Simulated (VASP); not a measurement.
Ge3N4:

```xyz
14
Lattice="8.0439 0.0000 0.0000 -4.0220 6.9662 0.0000 0.0000 0.0000 2.9877" Properties=species:S:1:pos:R:3 pbc="T T T"
Ge    5.7176    1.6520    2.2407
Ge    1.4281    5.7776    0.7469
Ge    0.2675    2.8406    0.7469
Ge    3.7544    4.1256    2.2407
Ge    2.5938    1.1886    2.2407
Ge   -1.6957    5.3142    0.7469
N     4.0220    2.3221    2.2407
N     0.0000    4.6442    0.7469
N     1.4613    6.7992    2.2407
N     2.8863    4.6652    0.7469
N     6.6190    2.1341    0.7469
N    -2.5970    4.8322    2.2407
N     2.5606    0.1670    0.7469
N     1.1357    2.3011    2.2407
```

This cell differs from its parent crystal: uniaxial z strain -3.0%.

Base run:

| Item | Value |
| --- | --- |
| Program | VASP 6.6.1 |
| Functional | PBE |
| Potentials or basis | VASP PAW PBE potentials, release 64 (Ge_d, N) |
| Cutoff | 600 eV |
| k mesh | 6 × 6 × 8 |
| Occupations | fermi-dirac, width 0.02 eV |
| Spin | no spin polarisation |

Its results: band gap on the k mesh 2.39 eV; pressure 12.5 GPa; largest force 0.060 eV/Å.

**Question.** The run is repeated on the same cell with these changes: functional from PBE to r2SCAN; cutoff from 600 eV to 660 eV; occupations from fermi-dirac, width 0.02 eV to gaussian, width 0.01 eV. What comes out?

**Answer.** Band gap on the k mesh 2.84 eV; pressure 7.6 GPa; largest force 0.013 eV/Å.

Caveats: the stress differs along the axes, from 9 to 20 GPa (at least some runs); the stress differs along the axes, from 4 to 15 GPa (at least some runs); the PAW data sets were made with another functional, which shifts forces and pressure a little (at least some runs).

A k mesh can miss the band edges.

Wall time of the runs with 14 atoms in the input: PBE single point, 11 min on one MPI rank of Intel Xeon Platinum 8488C (Sapphire Rapids); r2SCAN single point, 14 min on 4 MPI ranks of AMD EPYC 7R13 (Zen 3). Launch command of the longer: `mpirun -np 4 vasp_std > vasp.out`. This isn't a like-for-like benchmark. The hosts were shared, so the times are rough.
